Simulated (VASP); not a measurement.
# Te (R-3m) in VASP: a series of runs

Runs on Te. Level: PBE. Tasks: single point.

Everything below comes from runs of VASP 6.6.1. Logs are shortened: lines on timing, memory, paths and dates and some standing lists are left out, and cuts for length are marked.

### Step 1. The cell of the first run

The typed cell holds 2 atoms: a = 3.335 Å, b = 3.335 Å, c = 3.335 Å, α = 59.98°, β = 59.98°, γ = 59.98°.

This isn't the form of Te at room conditions, which is trigonal, of chains.

### Step 2. Single point, PBE (13.11 Å³/atom)

The input, INCAR:

```
SYSTEM = Te
  PREC = Accurate
  ENCUT = 520
  EDIFF = 1E-6
  ISMEAR = -1
  SIGMA = 0.05
  LREAL = .FALSE.
  LASPH = .TRUE.
  NELM = 60
  ALGO = Normal
  ISIF = 2
  LWAVE = .FALSE.
  LCHARG = .TRUE.
  GGA = PE
  LELF = .TRUE.
  LVHAR = .TRUE.
  NBANDS = 13
```

The input, KPOINTS:

```
regular mesh
0
G
  12 12 12
  0 0 0
```

The input, POSCAR:

```
Te
1.0
    1.6672267888     -0.9625738353      2.7237447532
    0.0000000000      1.9251476706      2.7237447532
   -1.6672267888     -0.9625738353      2.7237447532
Te
2
Direct
    0.2500000000      0.2500000000      0.2500000000
   -0.2500000000     -0.2500000000     -0.2500000000
```

Potentials or basis: VASP PAW PBE potentials, release 64 (Te).

Launch:

```sh
cat potpaw_PBE.64/Te/POTCAR > POTCAR
mpirun -np 1 vasp_std > vasp.out
```

OUTCAR:

```text
SYSTEM = Te
   PREC = Accurate
   ENCUT = 520
   EDIFF = 1E-6
   ISMEAR = -1
   LREAL = .FALSE.
   LASPH = .TRUE.
   NELM = 60
   ISIF = 2
   GGA = PE

 ion  position               nearest neighbor table
   1  0.250  0.250  0.250-   2 2.36   2 2.36   2 2.36   2 2.36   2 2.36   2 2.36
   2  0.750  0.750  0.750-   1 2.36   1 2.36   1 2.36   1 2.36   1 2.36   1 2.36

  LATTYP: Found a trigonal (rhomboedric) cell.
 ALAT       =     3.3354128731
 COS(alpha) =     0.5002875679

  Lattice vectors:

 A1 = (   1.6672267888,  -0.9625738353,   2.7237447532)
 A2 = (   0.0000000000,   1.9251476706,   2.7237447532)
 A3 = (  -1.6672267888,  -0.9625738353,   2.7237447532)

Analysis of symmetry for initial positions (statically):
=====================================================================
 Subroutine PRICEL returns following result:

  LATTYP: Found a trigonal (rhomboedric) cell.
 ALAT       =     2.3581539228
 COS(alpha) =     0.0002876506

  Lattice vectors:

 A1 = (   1.6672267888,   0.9625738353,   1.3618723766)
 A2 = (  -1.6672267888,   0.9625738353,   1.3618723766)
 A3 = (   0.0000000000,  -1.9251476706,   1.3618723766)

   2 primitive cells build up your supercell.

 Routine SETGRP: Setting up the symmetry group for a
 trigonal (rhombohedral) supercell.

 Subroutine GETGRP returns: Found 12 space group operations
 (whereof 12 operations were pure point group operations)
 out of a pool of 12 trial point group operations.

The static configuration has the point symmetry D_3d.

Analysis of symmetry for dynamics (positions and initial velocities):
=====================================================================
 Subroutine PRICEL returns following result:

  LATTYP: Found a trigonal (rhomboedric) cell.
 ALAT       =     2.3581539228
 COS(alpha) =     0.0002876506

  Lattice vectors:

 A1 = (   1.6672267888,   0.9625738353,   1.3618723766)
 A2 = (  -1.6672267888,   0.9625738353,   1.3618723766)
 A3 = (   0.0000000000,  -1.9251476706,   1.3618723766)

   2 primitive cells build up your supercell.

 Routine SETGRP: Setting up the symmetry group for a
 trigonal (rhombohedral) supercell.

 Subroutine GETGRP returns: Found 12 space group operations
 (whereof 12 operations were pure point group operations)
[... 97 lines left out ...]
   LASPH  =      T    aspherical Exc in radial PAW
   ENCUT  =  520.0 eV  38.22 Ry    6.18 a.u.   6.20  6.20  6.20*2*pi/ulx,y,z
   NELM   =     60;   NELMIN=  2; NELMDL= -5     # of ELM steps
   EDIFF  = 0.1E-05   stopping-criterion for ELM
   LREAL  =      F    real-space projection
   EDIFFG = 0.1E-04   stopping-criterion for IOM
   NSW    =      0    number of steps for IOM
   IBRION =     -1    ionic relax: 0-MD 1-quasi-New 2-CG
   NFREE  =      0    steps in history (QN), initial steepest desc. (CG)
   ISIF   =      2    stress and relaxation
   ISYM   =      2    0-nonsym 1-usesym 2-fastsym
   POTIM  = 0.5000    time-step for ionic-motion
   TEBEG  =    0.0;   TEEND  =   0.0 temperature during run
   PSTRESS=    0.0 pullay stress
   NELECT =      12.0000    total number of electrons
   NUPDOWN=      -1.0000    fix difference up-down
   EMIN   =  10.00;   EMAX   =-10.00  energy-range for DOS
   EFERMI =   0.00;   METHOD = LEGACY
   ISMEAR =    -1;   SIGMA  =   0.05  broadening in eV -4-tet -1-fermi 0-gaus
   EFERMI_NEDOS =   21; number of points for ismear=-14 and -15
   IALGO  =     38    algorithm
   IMIX   =      4    mixing-type and parameters
     AMIX     =   0.40;   BMIX     =  1.00
     AMIX_MAG =   1.60;   BMIX_MAG =  1.00
  volume/ion in A,a.u.               =      13.11        88.49
  Fermi-wavevector in a.u.,A,eV,Ry     =   1.261498  2.383885 21.651990  1.591376
  Thomas-Fermi vector in A             =   2.394954
   LORBIT       =      0    0 simple, 1 ext, 2 COOP (PROOUT), +10 PAW based schemes
   GGA     = PE    functional components
   LHFCALC =     F    Hartree Fock is set to
   AEXX    =    0.0000 exact exchange contribution
   IVDW    =     0    specifies the selected vdW correction
   LEPSILON=     F    determine dielectric tensor
   LRPA    =     F    only Hartree local field effects (RPA)
 non-spin polarized calculation
  energy-cutoff  :      520.00
  volume of cell :       26.23
 maximum number of plane-waves:       725
 NGX is ok and might be reduce to    28

 number of electron      11.9999999 magnetization

 Free energy of the ion-electron system (eV)
  ---------------------------------------------------
  ext. energy  EPLUGINS =         0.00000000
  ---------------------------------------------------
  free energy    TOTEN  =        11.75726136 eV

  energy without entropy =       11.76307911  energy(sigma->0) =       11.76017023

 E-fermi :  23.8741     XC(G=0): -13.7491

 val. band max:       23.8477232210   @ k =   0.0833   0.0833   0.0833
 cond. band min:      23.8979341827   @ k =   0.4167   0.0833   0.0000
 fundamental gap:      0.0502109617
 Fermi energy:        23.8740967319

 k-point     1 :       0.0000    0.0000    0.0000
  band No.  band energies     occupation
      1      -0.7824      2.00000
      2      17.3840      2.00000
      3      17.3949      2.00000
      4      17.3949      2.00000
      5      23.4889      1.99910
      6      25.3940      0.00000
      7      25.4040      0.00000
      8      25.4040      0.00000
      9      25.6805      0.00000
     10      26.2702      0.00000
     11      26.2702      0.00000
     12      26.2702      0.00000
     13      30.0728      0.00000
[... 354 lines left out ...]
  band No.  band energies     occupation
      1       4.6586      2.00000
      2       5.8540      2.00000
      3      13.8793      2.00000
      4      16.4700      2.00000
      5      18.9201      2.00000
      6      22.5678      2.00000
      7      24.7469      0.00000
      8      26.9696      0.00000
      9      29.6673      0.00000
     10      30.1206      0.00000
     11      31.0139      0.00000
     12      35.7726      0.00000
     13      37.7034      0.00000

 [... further k-points ...]
[... 5 lines left out ...]
  --------------------------------------------------------------------------------------
  -------------------------------------------------------------------------------------
  Total       53.4385151     53.4385151     53.4463745     -0.0000000     -0.0000000      0.0000000
  in kB     3264.5142961   3264.5142960   3264.9944178     -0.0000000     -0.0000000      0.0000000
  external PRESSURE =    3264.6743366 kB  Pullay stress =       0.0000000 kB

 VOLUME and BASIS-vectors are now :
 -----------------------------------------------------------------------------
  energy-cutoff  :      520.00
  volume of cell :       26.23
      direct lattice vectors                 reciprocal lattice vectors
     1.667226789 -0.962573835  2.723744753     0.299899212 -0.173146891  0.122380533
     0.000000000  1.925147671  2.723744753     0.000000000  0.346293781  0.122380533
    -1.667226789 -0.962573835  2.723744753    -0.299899212 -0.173146891  0.122380533

 POSITION                                       TOTAL-FORCE (eV/Angst)
 -----------------------------------------------------------------------------------
      0.00000      0.00000      2.04281        -0.000000     -0.000000      0.000000
      0.00000      0.00000      6.12843         0.000000      0.000000      0.000000
 -----------------------------------------------------------------------------------
    total drift:                               -0.000000     -0.000000     -0.000000

  FREE ENERGIE OF THE ION-ELECTRON SYSTEM (eV)
  ---------------------------------------------------
  free  energy   TOTEN  =        11.7572613561 eV

  energy  without entropy=       11.7630791122  energy(sigma->0) =       11.76017023
```

OSZICAR:

```text
N       E                     dE             d eps       ncg     rms          rms(c)
DAV:   1     0.672804379002E+02    0.67280E+02   -0.53313E+03  4922   0.822E+02
DAV:   2     0.135178426106E+02   -0.53763E+02   -0.51329E+02  6447   0.147E+02
DAV:   3     0.113643656030E+02   -0.21535E+01   -0.21290E+01  6456   0.294E+01
DAV:   4     0.113495828665E+02   -0.14783E-01   -0.14764E-01  5683   0.293E+00
DAV:   5     0.113494734951E+02   -0.10937E-03   -0.10937E-03  6457   0.272E-01    0.424E+01
DAV:   6     0.116225525607E+02    0.27308E+00   -0.54892E-02  5514   0.137E+00    0.259E+01
DAV:   7     0.117542357576E+02    0.13168E+00   -0.89792E-02  5712   0.178E+00    0.104E+00
DAV:   8     0.117572080564E+02    0.29723E-02   -0.61533E-03  5459   0.478E-01    0.896E-02
DAV:   9     0.117572475920E+02    0.39536E-04   -0.16697E-04  6454   0.785E-02    0.535E-02
DAV:  10     0.117572495329E+02    0.19408E-05   -0.22197E-06  5721   0.114E-02    0.260E-02
DAV:  11     0.117572610650E+02    0.11532E-04   -0.27455E-06  5819   0.895E-03    0.584E-03
DAV:  12     0.117572613561E+02    0.29108E-06   -0.47168E-08  3212   0.170E-03
   1 F= 0.11757261E+02 E0= 0.11760170E+02  d E =-.581776E-02
```

Wall time 28 s (1 thread of Intel Xeon 6975P-C (Granite Rapids), shared host); peak memory 0.2 GiB.

What came out:

* Free energy: 11.7573 eV
* Pressure: 326.5 GPa
* Band gap on the k mesh: zero (bands 6 and 7 overlap by 3.46 eV)

Caveat: the cell stands under pressure; spin-orbit coupling is left out, which moves the levels of the heavy elements.

### Step 3. Single point, PBE (13.11 Å³/atom)

The input, INCAR:

```
PREC = Accurate ; ENCUT = 520
EDIFF = 1E-6 ; ISMEAR = -1
SIGMA = 0.05 ; LREAL = False
LASPH = True ; NELM = 80
ALGO = Normal ; ISIF = 2
LWAVE = False ; LCHARG = True
GGA = PE ; LELF = True
LVHAR = True ; NBANDS = 13
```

The input, KPOINTS:

```
Automatic mesh
0
Gamma
  12 12 12
```

POSCAR is that of step 2.

Potentials or basis: VASP PAW PBE potentials, release 64 (Te).

Launch:

```sh
cat potpaw_PBE.64/Te/POTCAR > POTCAR
mpirun -np 1 vasp_std > vasp.out
```

Wall time 35 s (1 thread of Intel Xeon 6975P-C (Granite Rapids), shared host); peak memory 0.19 GiB.

Results (log left out):

```yaml
Free_energy: 11.7573 eV
Pressure: 326.5 GPa
Band_gap_on_the_k_mesh: zero (bands 6 and 7 overlap by 3.46 eV)
```

Levels at points of the mesh, in eV from the Fermi level:
```tsv
k point	band 3	band 4	band 5	band 6	band 7	band 8	band 9	band 10
(0.00, 0.00, 0.00)	-6.48	-6.48	-0.39	1.52	1.53	1.53	1.81	2.40
(0.50, 0.00, 0.00)	-4.74	-4.74	-4.73	-4.73	-1.49	-1.49	8.84	8.84
(0.50, 0.50, 0.00)	-11.10	-11.09	-10.60	-3.56	8.01	8.01	8.59	9.87
(0.50, 0.50, 0.50)	-4.73	-4.73	-4.73	-4.73	-1.48	-1.48	8.85	8.85
```

Caveat: the cell stands under pressure; spin-orbit coupling is left out, which moves the levels of the heavy elements.

### Step 4. Single point, PBE (14.75 Å³/atom)

This run uses another cell than the first one, of 14.75 Å³/atom.

The input, INCAR:

```
PREC = Accurate
ENCUT = 520
EDIFF = 1E-6
ISMEAR = -1
SIGMA = 0.05
LREAL = F
LASPH = T
NELM = 80
ALGO = Normal
ISIF = 2
LWAVE = F
LCHARG = F
GGA = PE
NBANDS = 13
```

KPOINTS is that of step 3.

The input, POSCAR:

```
Te
1.0
    1.7339857363     -1.0011171316      2.8328086997
    0.0000000000      2.0022342633      2.8328086997
   -1.7339857363     -1.0011171316      2.8328086997
Te
2
Direct
    0.2500000000      0.2500000000      0.2500000000
   -0.2500000000     -0.2500000000     -0.2500000000
```

Launch:

```sh
cat potpaw_PBE.64/Te/POTCAR > POTCAR
mpirun -np 1 vasp_std > vasp.out
```

Wall time 25 s (1 thread of Intel Xeon 6975P-C (Granite Rapids), shared host); peak memory 0.2 GiB.

The run converged. Its results:

```
Free energy            : 6.2460 eV
Pressure               : 220.7 GPa
Band gap on the k mesh : zero (bands 6 and 7 overlap by 3.47 eV)
```

Levels at points of the mesh, in eV from the Fermi level:
| k point | band 3 | band 4 | band 5 | band 6 | band 7 | band 8 | band 9 | band 10 |
| --- | --- | --- | --- | --- | --- | --- | --- | --- |
| (0.00, 0.00, 0.00) | -6.05 | -6.05 | -2.26 | 1.82 | 1.83 | 1.83 | 2.27 | 2.27 |
| (0.50, 0.00, 0.00) | -4.43 | -4.43 | -4.42 | -4.42 | -1.48 | -1.48 | 8.75 | 8.75 |
| (0.50, 0.50, 0.00) | -10.72 | -10.07 | -10.06 | -2.77 | 7.13 | 7.13 | 9.24 | 9.75 |
| (0.50, 0.50, 0.50) | -4.42 | -4.42 | -4.42 | -4.42 | -1.47 | -1.47 | 8.76 | 8.76 |

Caveat: the cell stands under pressure; spin-orbit coupling is left out, which moves the levels of the heavy elements.

The gap in the log of VASP goes by the Fermi energy; the results here count the filled bands.